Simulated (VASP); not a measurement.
# Ta2B2O (P3m1) in VASP: further runs

The runs below take Ta2B2O through single point, with PBE.

Everything below comes from runs of VASP 6.6.1. Logs are shortened: lines on timing, memory, paths and dates and some standing lists are left out, and cuts for length are marked.

## (1) The cell of the first run

The structure is trigonal, space group P3m1 (No. 156). The conventional cell has a = 3.138 Å, b = 3.138 Å, c = 7.523 Å, α = 90.00°, β = 90.00°, γ = 120.00°. Ta (site symmetry 3m) has 4 B at 2.18 to 2.24 Å within 2.9 Å. Within 2.9 Å of Ta (site symmetry 3m) lie 3 B at 2.21 Å and 3 O at 2.31 Å. B (site symmetry 3m) has 6 Ta at 2.21 to 2.24 Å within 2.9 Å. Within 1.8 Å of B (site symmetry 3m) lie 1 O at 1.34 Å. O (site symmetry 3m) has 1 B at 1.34 Å within 1.8 Å.

The cell was generated, and may not be a known phase.

## (2) Single point, PBE

The input, INCAR:

```
SYSTEM = Ta2B2O
PREC = Accurate
ENCUT = 600
EDIFF = 1E-6
ISMEAR = 0
SIGMA = 0.1
LREAL = .FALSE.
LASPH = .TRUE.
NELM = 120
ALGO = Normal
ISIF = 2
LWAVE = .FALSE.
LCHARG = .FALSE.
GGA = PE
NBANDS = 25
GGA_COMPAT = .FALSE.
```

The input, KPOINTS:

```
regular mesh
0
G
  6 6 2
  0 0 0
```

The input, POSCAR:

```
Ta2B2O
1.0
    3.1381780126      0.0000000000      0.0000000000
   -1.5690890063      2.7177418805      0.0000000000
    0.0000000000      0.0000000000      7.5227622757
Ta B O
2 2 1
Direct
    0.3333333333      0.6666666667      0.4973878131
    0.6666666667      0.3333333333      0.1552907494
    0.0000000000      0.0000000000      0.3223656872
    0.3333333333      0.6666666667      0.7868591619
    0.3333333333      0.6666666667      0.9649047284
```

Potentials or basis: VASP PAW PBE potentials, release 64 (Ta_pv, B, O).

Command:

```sh
> cat potpaw_PBE.64/Ta_pv/POTCAR potpaw_PBE.64/B/POTCAR potpaw_PBE.64/O/POTCAR > POTCAR
> mpirun -np 1 vasp_std > vasp.out
```

OUTCAR:

```text
SYSTEM = Ta2B2O
   PREC = Accurate
   ENCUT = 600
   EDIFF = 1E-6
   ISMEAR = 0
   LREAL = .FALSE.
   LASPH = .TRUE.
   NELM = 120
   ISIF = 2
   GGA = PE

 ion  position               nearest neighbor table
   1  0.333  0.667  0.497-   4 2.18   3 2.24   3 2.24   3 2.24   2 3.15   2 3.15   2 3.15
   2  0.667  0.333  0.155-   3 2.21   3 2.21   3 2.21   5 2.31   5 2.31   5 2.31   1 3.15   1 3.15
                             1 3.15
   3  0.000  0.000  0.322-   2 2.21   2 2.21   2 2.21   1 2.24   1 2.24   1 2.24
   4  0.333  0.667  0.787-   5 1.34   1 2.18
   5  0.333  0.667  0.965-   4 1.34   2 2.31   2 2.31   2 2.31

  LATTYP: Found a hexagonal cell.
 ALAT       =     3.1381780126
 C/A-ratio  =     2.3971751269

  Lattice vectors:

 A1 = (   3.1381780126,   0.0000000000,   0.0000000000)
 A2 = (  -1.5690890063,   2.7177418805,   0.0000000000)
 A3 = (   0.0000000000,   0.0000000000,   7.5227622757)

Analysis of symmetry for initial positions (statically):
=====================================================================
 Subroutine PRICEL returns:
 Original cell was already a primitive cell.

 Routine SETGRP: Setting up the symmetry group for a
 hexagonal supercell.

 Subroutine GETGRP returns: Found  6 space group operations
 (whereof  6 operations were pure point group operations)
 out of a pool of 24 trial point group operations.

The static configuration has the point symmetry C_3v.

Analysis of symmetry for dynamics (positions and initial velocities):
=====================================================================
 Subroutine PRICEL returns:
 Original cell was already a primitive cell.

 Routine SETGRP: Setting up the symmetry group for a
 hexagonal supercell.

 Subroutine GETGRP returns: Found  6 space group operations
 (whereof  6 operations were pure point group operations)
 out of a pool of 24 trial point group operations.

The dynamic configuration has the point symmetry C_3v.

 Subroutine INISYM returns: Found  6 space group operations
 (whereof  6 operations are pure point group operations),
 and found     1 'primitive' translations

----------------------------------------------------------------------------------------

                                     Primitive cell

  volume of cell :      64.1598

  direct lattice vectors                    reciprocal lattice vectors
     3.138178013  0.000000000  0.000000000     0.318656238  0.183976265  0.000000000
    -1.569089006  2.717741881  0.000000000     0.000000000  0.367952530  0.000000000
     0.000000000  0.000000000  7.522762276     0.000000000  0.000000000  0.132929895

  length of vectors
     3.138178013  3.138178013  7.522762276     0.367952530  0.367952530  0.132929895

  position of ions in fractional coordinates (direct lattice)
     0.333333333  0.666666667  0.497387813
     0.666666667  0.333333333  0.155290749
     0.000000000  0.000000000  0.322365687
     0.333333333  0.666666667  0.786859162
     0.333333333  0.666666667  0.964904728

  ion indices of the primitive-cell ions
   primitive index   ion index
                 1           1
                 2           2
                 3           3
                 4           4
                 5           5

----------------------------------------------------------------------------------------

 KPOINTS: regular mesh

Automatic generation of k-mesh.
 Grid dimensions read from file:
 generate k-points for:    6    6    2

 Generating k-lattice:

  Cartesian coordinates                     Fractional coordinates (reciprocal lattice)
     0.053109373  0.030662711  0.000000000     0.166666667  0.000000000  0.000000000
     0.000000000  0.061325422  0.000000000     0.000000000  0.166666667  0.000000000
     0.000000000  0.000000000  0.066464948     0.000000000  0.000000000  0.500000000

  Length of vectors
     0.061325422  0.061325422  0.066464948

  Shift w.r.t. Gamma in fractional coordinates (k-lattice)
     0.000000000  0.000000000  0.000000000

 Subroutine IBZKPT returns following result:
 ===========================================

 Found     14 irreducible k-points:

 Following reciprocal coordinates:
            Coordinates               Weight
  0.000000  0.000000  0.000000      1.000000
  0.166667 -0.000000  0.000000      6.000000
  0.333333 -0.000000  0.000000      6.000000
  0.500000 -0.000000  0.000000      3.000000
  0.166667  0.166667  0.000000      6.000000
  0.333333  0.166667  0.000000     12.000000
  0.333333  0.333333  0.000000      2.000000
  0.000000  0.000000  0.500000      1.000000
  0.166667 -0.000000  0.500000      6.000000
  0.333333 -0.000000  0.500000      6.000000
  0.500000 -0.000000  0.500000      3.000000
  0.166667  0.166667  0.500000      6.000000
  0.333333  0.166667  0.500000     12.000000
  0.333333  0.333333  0.500000      2.000000
   k-points           NKPTS =     14   k-points in BZ     NKDIM =     14   number of bands    NBANDS=     25
   number of dos      NEDOS =    301   number of ions     NIONS =      5
   total plane-waves  NPLWV =  47040
   dimension x,y,z NGX =    28 NGY =   28 NGZ =   60
   dimension x,y,z NGXF=    56 NGYF=   56 NGZF=  120
   ions per type =               2   2   1
   NGX,Y,Z   is equivalent  to a cutoff of  14.83, 14.83, 13.26 a.u.
   NGXF,Y,Z  is equivalent  to a cutoff of  29.67, 29.67, 26.52 a.u.
 SYSTEM =  Ta2B2O
   PREC   = accura    normal or accurate (medium, high low for compatibility)
   ISTART =      0    job   : 0-new  1-cont  2-samecut
   ICHARG =      2    charge: 1-file 2-atom 10-const
   ISPIN  =      1    spin polarized calculation?
   LNONCOLLINEAR =      F non collinear calculations
   LSORBIT =      F    spin-orbit coupling
   LASPH  =      T    aspherical Exc in radial PAW
   ENCUT  =  600.0 eV  44.10 Ry    6.64 a.u.   6.27  6.27 15.02*2*pi/ulx,y,z
   NELM   =    120;   NELMIN=  2; NELMDL= -5     # of ELM steps
   EDIFF  = 0.1E-05   stopping-criterion for ELM
   LREAL  =      F    real-space projection
   EDIFFG = 0.1E-04   stopping-criterion for IOM
   NSW    =      0    number of steps for IOM
   IBRION =     -1    ionic relax: 0-MD 1-quasi-New 2-CG
   NFREE  =      0    steps in history (QN), initial steepest desc. (CG)
   ISIF   =      2    stress and relaxation
   ISYM   =      2    0-nonsym 1-usesym 2-fastsym
   POTIM  = 0.5000    time-step for ionic-motion
   TEBEG  =    0.0;   TEEND  =   0.0 temperature during run
   PSTRESS=    0.0 pullay stress
   NELECT =      34.0000    total number of electrons
   NUPDOWN=      -1.0000    fix difference up-down
   EMIN   =  10.00;   EMAX   =-10.00  energy-range for DOS
   EFERMI =   0.00;   METHOD = LEGACY
   ISMEAR =     0;   SIGMA  =   0.10  broadening in eV -4-tet -1-fermi 0-gaus
   EFERMI_NEDOS =   21; number of points for ismear=-14 and -15
   IALGO  =     38    algorithm
   IMIX   =      4    mixing-type and parameters
     AMIX     =   0.40;   BMIX     =  1.00
     AMIX_MAG =   1.60;   BMIX_MAG =  1.00
  volume/ion in A,a.u.               =      12.83        86.59
  Fermi-wavevector in a.u.,A,eV,Ry     =   1.324789  2.503488 23.879127  1.755066
  Thomas-Fermi vector in A             =   2.454298
   LORBIT       =      0    0 simple, 1 ext, 2 COOP (PROOUT), +10 PAW based schemes
   GGA     = PE    functional components
   LHFCALC =     F    Hartree Fock is set to
   AEXX    =    0.0000 exact exchange contribution
   IVDW    =     0    specifies the selected vdW correction
   LEPSILON=     F    determine dielectric tensor
   LRPA    =     F    only Hartree local field effects (RPA)
 non-spin polarized calculation
 Gauss-broadening in eV      SIGMA  =   0.10
  energy-cutoff  :      600.00
  volume of cell :       64.16
 maximum number of plane-waves:      2167
 NGX is ok and might be reduce to    28

 number of electron      34.0000001 magnetization

 Free energy of the ion-electron system (eV)
  ---------------------------------------------------
  ext. energy  EPLUGINS =         0.00000000
  ---------------------------------------------------
  free energy    TOTEN  =       -45.40212721 eV

  energy without entropy =      -45.39902337  energy(sigma->0) =      -45.40057529

 E-fermi :   5.4309     XC(G=0): -11.5744

 val. band max:        5.4208493703   @ k =   0.0000   0.0000   0.0000
 cond. band min:       5.4409036756   @ k =   0.0000   0.0000   0.5000
 fundamental gap:      0.0200543054
 Fermi energy:         5.4308720542

 k-point     1 :       0.0000    0.0000    0.0000
  band No.  band energies     occupation
      1     -29.9998      2.00000
      2     -29.6109      2.00000
      3     -29.6109      2.00000
      4     -28.6238      2.00000
      5     -28.3996      2.00000
      6     -28.3996      2.00000
[... 17 lines left out ...]
     24      10.7067      0.00000
     25      10.7320      0.00000

 k-point     2 :       0.1667   -0.0000    0.0000
  band No.  band energies     occupation
      1     -29.9713      2.00000
      2     -29.7535      2.00000
      3     -29.6428      2.00000
      4     -28.6075      2.00000
      5     -28.5271      2.00000
      6     -28.4297      2.00000
[... 17 lines left out ...]
     24       9.8378      0.00000
     25      10.8027      0.00000

 k-point     3 :       0.3333   -0.0000    0.0000
  band No.  band energies     occupation
      1     -30.0272      2.00000
      2     -29.9140      2.00000
      3     -29.7060      2.00000
      4     -28.7752      2.00000
      5     -28.5744      2.00000
      6     -28.4893      2.00000
[... 17 lines left out ...]
     24       9.9954      0.00000
     25      11.0217      0.00000

 k-point     4 :       0.5000   -0.0000    0.0000
  band No.  band energies     occupation
      1     -30.1586      2.00000
      2     -29.8859      2.00000
      3     -29.7373      2.00000
      4     -28.8940      2.00000
      5     -28.5592      2.00000
      6     -28.5188      2.00000
[... 17 lines left out ...]
     24      10.2011      0.00000
     25      11.1179      0.00000

 k-point     5 :       0.1667    0.1667    0.0000
  band No.  band energies     occupation
      1     -29.9340      2.00000
      2     -29.9281      2.00000
      3     -29.7179      2.00000
      4     -28.6913      2.00000
      5     -28.5819      2.00000
      6     -28.4990      2.00000
[... 17 lines left out ...]
     24      10.0605      0.00000
     25      10.1965      0.00000

 k-point     6 :       0.3333    0.1667    0.0000
  band No.  band energies     occupation
      1     -30.0896      2.00000
      2     -29.8856      2.00000
      3     -29.8110      2.00000
      4     -28.8328      2.00000
      5     -28.5845      2.00000
      6     -28.5586      2.00000
[... 17 lines left out ...]
     24      10.6127      0.00000
     25      10.8488      0.00000

 k-point     7 :       0.3333    0.3333    0.0000
  band No.  band energies     occupation
      1     -30.0001      2.00000
      2     -29.9866      2.00000
      3     -29.8708      2.00000
      4     -28.7613      2.00000
      5     -28.7342      2.00000
      6     -28.5507      2.00000
[... 17 lines left out ...]
     24      10.3715      0.00000
     25      10.9772      0.00000

 k-point     8 :       0.0000    0.0000    0.5000
  band No.  band energies     occupation
      1     -29.9997      2.00000
      2     -29.6109      2.00000
      3     -29.6109      2.00000
      4     -28.6240      2.00000
      5     -28.3996      2.00000
      6     -28.3996      2.00000
[... 17 lines left out ...]
     24      10.0491      0.00000
     25      11.4751      0.00000

 k-point     9 :       0.1667   -0.0000    0.5000
  band No.  band energies     occupation
      1     -29.9712      2.00000
      2     -29.7535      2.00000
      3     -29.6428      2.00000
      4     -28.6076      2.00000
      5     -28.5271      2.00000
      6     -28.4297      2.00000
[... 17 lines left out ...]
     24      10.0245      0.00000
     25      11.0786      0.00000

 k-point    10 :       0.3333   -0.0000    0.5000
  band No.  band energies     occupation
      1     -30.0272      2.00000
      2     -29.9140      2.00000
      3     -29.7060      2.00000
      4     -28.7752      2.00000
      5     -28.5745      2.00000
      6     -28.4893      2.00000
[... 17 lines left out ...]
     24      10.4067      0.00000
     25      10.7650      0.00000

 k-point    11 :       0.5000   -0.0000    0.5000
  band No.  band energies     occupation
      1     -30.1586      2.00000
      2     -29.8859      2.00000
      3     -29.7373      2.00000
      4     -28.8940      2.00000
      5     -28.5592      2.00000
      6     -28.5188      2.00000
[... 17 lines left out ...]
     24      10.3324      0.00000
     25      10.4613      0.00000

 k-point    12 :       0.1667    0.1667    0.5000
  band No.  band energies     occupation
      1     -29.9340      2.00000
      2     -29.9281      2.00000
      3     -29.7179      2.00000
      4     -28.6912      2.00000
      5     -28.5820      2.00000
      6     -28.4990      2.00000
[... 17 lines left out ...]
     24      10.0991      0.00000
     25      11.0873      0.00000

 k-point    13 :       0.3333    0.1667    0.5000
  band No.  band energies     occupation
      1     -30.0896      2.00000
      2     -29.8856      2.00000
      3     -29.8110      2.00000
      4     -28.8328      2.00000
      5     -28.5845      2.00000
      6     -28.5586      2.00000
[... 17 lines left out ...]
     24      10.8800      0.00000
     25      11.4849      0.00000

 k-point    14 :       0.3333    0.3333    0.5000
  band No.  band energies     occupation
      1     -30.0001      2.00000
      2     -29.9866      2.00000
      3     -29.8708      2.00000
      4     -28.7613      2.00000
      5     -28.7342      2.00000
      6     -28.5507      2.00000
[... 17 lines left out ...]
     24      10.3857      0.00000
     25      10.8502      0.00000

------------------------ aborting loop because EDIFF is reached ----------------------------------------

  FORCE on cell =-STRESS in cart. coord.  units (eV):
  Direction    XX          YY          ZZ          XY          YZ          ZX
  --------------------------------------------------------------------------------------
  -------------------------------------------------------------------------------------
  Total        1.4730891      1.4730891     -0.5342805     -0.0000000      0.0000000      0.0000000
  in kB       36.7854853     36.7854853    -13.3418725     -0.0000000      0.0000000      0.0000000
  external PRESSURE =      20.0763660 kB  Pullay stress =       0.0000000 kB

 VOLUME and BASIS-vectors are now :
 -----------------------------------------------------------------------------
  energy-cutoff  :      600.00
  volume of cell :       64.16
      direct lattice vectors                 reciprocal lattice vectors
     3.138178013  0.000000000  0.000000000     0.318656238  0.183976265  0.000000000
    -1.569089006  2.717741881  0.000000000     0.000000000  0.367952530  0.000000000
     0.000000000  0.000000000  7.522762276     0.000000000  0.000000000  0.132929895

 POSITION                                       TOTAL-FORCE (eV/Angst)
 -----------------------------------------------------------------------------------
     -0.00000      1.81183      3.74173        -0.000000      0.000000     -0.876746
      1.56909      0.90591      1.16822        -0.000000      0.000000      0.686211
      0.00000      0.00000      2.42508         0.000000     -0.000000      0.364938
     -0.00000      1.81183      5.91935         0.000000     -0.000000     -0.431176
     -0.00000      1.81183      7.25875         0.000000     -0.000000      0.256772
 -----------------------------------------------------------------------------------
    total drift:                               -0.000000      0.000000     -0.000663

  FREE ENERGIE OF THE ION-ELECTRON SYSTEM (eV)
  ---------------------------------------------------
  free  energy   TOTEN  =       -45.4021272081 eV

  energy  without entropy=      -45.3990233675  energy(sigma->0) =      -45.40057529
```

Run time: 34 s. Hardware: 1 thread of Intel Xeon 8481C, shared host; peak memory 0.22 GiB.

Results:

```yaml
Free_energy: -45.4021 eV
Pressure: 2.0 GPa
Largest_force: 0.877 eV/Å
Band_gap_on_the_k_mesh: zero (bands 17 and 18 overlap by 0.02 eV)
```

Forces in eV/Å, atoms in the order of the input:
```
Ta   0.000  0.000 -0.877
Ta   0.000  0.000  0.686
B    0.000  0.000  0.365
B    0.000  0.000 -0.431
O    0.000  0.000  0.257
```

Caveat: the k points lie up to 0.42 Å⁻¹ apart; spin-orbit coupling is left out, which moves the levels of the heavy elements.

## (3) Single point, PBE

This run uses another cell than the first one, of 13.11 Å³/atom.

The input, INCAR:

```
PREC = Accurate
ENCUT = 600
EDIFF = 1E-6
ISMEAR = 0
SIGMA = 0.1
LREAL = False
LASPH = True
NELM = 120
ALGO = Normal
ISIF = 2
LWAVE = False
LCHARG = True
GGA = PE
LELF = True
LVHAR = True
NBANDS = 25
GGA_COMPAT = False
```

The input, KPOINTS:

```
regular mesh
0
Gamma
  6 6 2
```

The input, POSCAR:

```
Ta2B2O
1.0
    3.1909662250      0.0000000000      0.0000000000
   -1.5954831125      2.7634578134      0.0000000000
    0.0000000000      0.0000000000      7.4335198312
Ta B O
2 2 1
Direct
    0.3333333333      0.6666666667      0.4914285680
    0.6666666667      0.3333333333      0.1588566847
    0.0000000000      0.0000000000      0.3240346749
    0.3333333333      0.6666666667      0.7856825772
    0.3333333333      0.6666666667      0.9668056352
```

Potentials or basis: VASP PAW PBE potentials, release 64 (Ta_pv, B, O).

Command:

```sh
> cat potpaw_PBE.64/Ta_pv/POTCAR potpaw_PBE.64/B/POTCAR potpaw_PBE.64/O/POTCAR > POTCAR
> mpirun -np 1 vasp_std > vasp.out
```

Run time: 48 s. Hardware: 1 thread of AMD EPYC (Zen 3), shared host; peak memory 0.18 GiB.

The run converged. Its results:

| Quantity | Value |
| --- | --- |
| Free energy | -45.4643 eV |
| Pressure | 0.1 GPa |
| Largest force | 0.056 eV/Å |
| Band gap on the k mesh | zero (bands 17 and 18 overlap by 0.03 eV) |

Forces on the atoms (eV/Å):
```
Ta   0.000  0.000  0.005
Ta   0.000  0.000 -0.021
B    0.000  0.000  0.039
B    0.000  0.000 -0.056
O    0.000  0.000  0.033
```

Stress tensor (GPa, compression positive):
```
-0.10  0.00  0.00
 0.00 -0.10  0.00
 0.00  0.00  0.45
```

Levels at points of the mesh, in eV from the Fermi level:
```tsv
k point	band 15	band 16	band 17	band 18	band 19	band 20
(0.00, 0.00, 0.00)	-2.21	-0.61	-0.01	-0.01	1.85	2.02
(0.50, 0.00, 0.00)	-2.51	-2.07	-1.19	2.02	2.90	3.16
(0.00, 0.00, 0.50)	-2.14	-0.61	0.01	0.01	1.62	1.62
(0.50, 0.00, 0.50)	-2.53	-2.21	-1.20	2.45	2.99	3.28
```

Caveat: the k points lie up to 0.42 Å⁻¹ apart; spin-orbit coupling is left out, which moves the levels of the heavy elements.

The gap in the log of VASP goes by the Fermi energy; the results here count the filled bands.